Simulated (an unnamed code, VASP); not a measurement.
# ZnS in VASP and in the unnamed code

The input INCAR:

```
SYSTEM = ZnS
PREC = Accurate ; ENCUT = 520
EDIFF = 1E-6 ; ISMEAR = -1
SIGMA = 0.05 ; LREAL = .False.
LASPH = .True. ; NELM = 80
ALGO = Normal ; ISIF = 2
LWAVE = .False. ; LCHARG = .False.
GGA = PE ; ALDAC = 0.0
AGGAC = 0.0 ; NBANDS = 66
```

Contents of KPOINTS:

```
Automatic mesh
0
Gamma
  8 8 2
  0 0 0
```

Contents of POSCAR:

```
ZnS
1.0
    3.8621636474      0.0000000000      0.0000000000
   -1.9310818237      3.3447318322      0.0000000000
    0.0000000000      0.0000000000     18.9359391258
Zn S
6 6
Direct
    0.3333333333      0.6666666667      0.8333300000
    0.6666666667      0.3333333333      0.3333300000
    0.6666666667      0.3333333333      0.6666700000
    0.3333333333      0.6666666667      0.1666700000
    0.0000000000      0.0000000000      0.5000000000
    0.0000000000      0.0000000000      0.0000000000
    0.3333333333      0.6666666667      0.9583300000
    0.6666666667      0.3333333333      0.4583300000
    0.6666666667      0.3333333333      0.7916700000
    0.3333333333      0.6666666667      0.2916700000
    0.0000000000      0.0000000000      0.6250000000
    0.0000000000      0.0000000000      0.1250000000
```

The input input.yaml:

```yaml
crystal:
  lattice:
    - [3.8621636474, 0.0, 0.0]
    - [-1.9310818237, 3.3447318322, 0.0]
    - [0.0, 0.0, 18.9359391258]
  atoms:
    - { symbol: Zn, position: [0.3333333333, 0.6666666667, 0.83333] }
    - { symbol: Zn, position: [0.6666666667, 0.3333333333, 0.33333] }
    - { symbol: Zn, position: [0.6666666667, 0.3333333333, 0.66667] }
    - { symbol: Zn, position: [0.3333333333, 0.6666666667, 0.16667] }
    - { symbol: Zn, position: [0.0, 0.0, 0.5] }
    - { symbol: Zn, position: [0.0, 0.0, 0.0] }
    - { symbol: S, position: [0.3333333333, 0.6666666667, 0.95833] }
    - { symbol: S, position: [0.6666666667, 0.3333333333, 0.45833] }
    - { symbol: S, position: [0.6666666667, 0.3333333333, 0.79167] }
    - { symbol: S, position: [0.3333333333, 0.6666666667, 0.29167] }
    - { symbol: S, position: [0.0, 0.0, 0.625] }
    - { symbol: S, position: [0.0, 0.0, 0.125] }
hamiltonian:
  xc: { exchange: pbe, correlation: none }
  pseudopotentials: { kind: paw }
kpoints:
  mp_grid: { grid: [8, 8, 2] }
scf:
  occupations: { method: fermi_dirac, width: 0.05 }
output:
  forces: true
  stress: true
  eigenvalues: true
```

Alike in both runs: task single point; functional PBE exchange alone; k mesh 8 × 8 × 2; occupations fermi-dirac, width 0.05 eV; no spin polarisation.

|  | VASP | unnamed code |
| --- | --- | --- |
| version | VASP 6.6.1 | unnamed code |
| potentials or method | VASP PAW PBE potentials, release 64 (Zn, S) | unnamed-code PAW |
| plane-wave cutoff (eV) | 520 | 420 |
| valence electrons in the cell | 108 | 108 |

|  | VASP | unnamed code | unnamed code less VASP |
| --- | --- | --- | --- |
| gap on the k mesh at the Fermi level (eV) | 2.02 | 2.01 | -0.008 |
| least direct gap on the mesh (eV) | 2.02 | 2.01 | -0.008 |
| pressure (GPa) | 9.3 | 9.2 | -0.10 |
| traceless stress, the component that is largest in VASP (GPa) | 0.09 | 0.09 | -0.007 |
| rms of the force components (eV/Å) | 0.012 | 0.012 | -0.0001 |

VASP's potentials were made for PBE, not for PBE exchange alone. Atom by atom the forces differ by 0.000 eV/Å (rms over components).

Cost of the runs:

|  | VASP | unnamed code |
| --- | --- | --- |
| wall time | not given | 17 s |
| run on | 1 core | 2 threads |
| processor | Intel Xeon Platinum 8259CL (Skylake/Cascade Lake) | Arm Neoverse V1 |
| launch command | `mpirun -np 1 vasp_std > vasp.out` | `dft run input.yaml --threads 2 --pin off --max-ram 5120MiB --backend cpu --events-out ev --progress --plain --runs-dir out` |

Each run was timed once on a host shared with other jobs, which can slow it. A run may also have computed things that aren't shown. The unnamed code was a development build.
